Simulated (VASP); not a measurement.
Set up this calculation in VASP 6.6.1, as the native input.

```
Task                   : single point
Functional             : PBE
Dispersion             : D3(BJ)
Potentials or basis    : VASP PAW PBE potentials, release 64 (Zr_sv, S)
Cutoff                 : 400 eV
k mesh                 : 9 × 9 × 1
Occupations            : gaussian, width 0.02 eV
Spin                   : no spin polarisation
Dipole correction      : yes
Further INCAR settings : ALGO = Normal; EDIFF = 1e-06; NBANDS = 19; NELMDL = -8
```

The structure of ZrS2 lies in POSCAR:

```
ZrS2
1.0
    3.6010000000      0.0000000000      0.0000000000
   -1.8005000000      3.1185574790      0.0000000000
    0.0000000000      0.0000000000     32.0000000000
Zr S
1 2
Direct
    0.0000000000      0.0000000000      0.5000000000
    0.3333333333      0.6666666667      0.5481718750
    0.3333333333      0.6666666667      0.4518281250
```

These files were run (other wordings do the same):

INCAR

```
PREC     = Accurate       # precision mode
ENCUT    = 400            # plane-wave cutoff, eV
EDIFF    = 1E-6           # SCF threshold, eV
ISMEAR   = 0              # smearing method
SIGMA    = 0.02           # smearing width, eV
LREAL    = F              # projectors in reciprocal space
LASPH    = T              # aspherical terms in the spheres
NELM     = 120            # most SCF steps
ALGO     = Normal         # electronic algorithm
ISIF     = 2              # what is computed and relaxed
LWAVE    = F              # write WAVECAR
LCHARG   = F              # write CHGCAR
LDIPOL   = T            
IDIPOL   = 3            
DIPOL    = 0.5 0.5 0.500
GGA      = PE             # functional
IVDW     = 12             # dispersion correction
NBANDS   = 19             # bands
GGA_COMPAT= F            
NELMDL   = -8
```

KPOINTS

```
Automatic mesh
0
Gamma
  9 9 1
```

Potentials or basis: VASP PAW PBE potentials, release 64 (Zr_sv, S).

The run is started by

```bash
$ cat potpaw_PBE.64/Zr_sv/POTCAR potpaw_PBE.64/S/POTCAR > POTCAR
$ mpirun -np 1 vasp_std > vasp.out
```

Results of the run:

```json
{
 "Largest force": "0.283 eV/Å",
 "Band gap on the k mesh": "0.97 eV (least direct gap 1.18 eV)",
 "Dispersion energy per atom": "-0.247 eV"
}
```

It took 40 s on 1 thread of Intel(R) Xeon(R) 6975P-C (Granite Rapids), with other jobs on the host, peak memory 0.36 GiB.
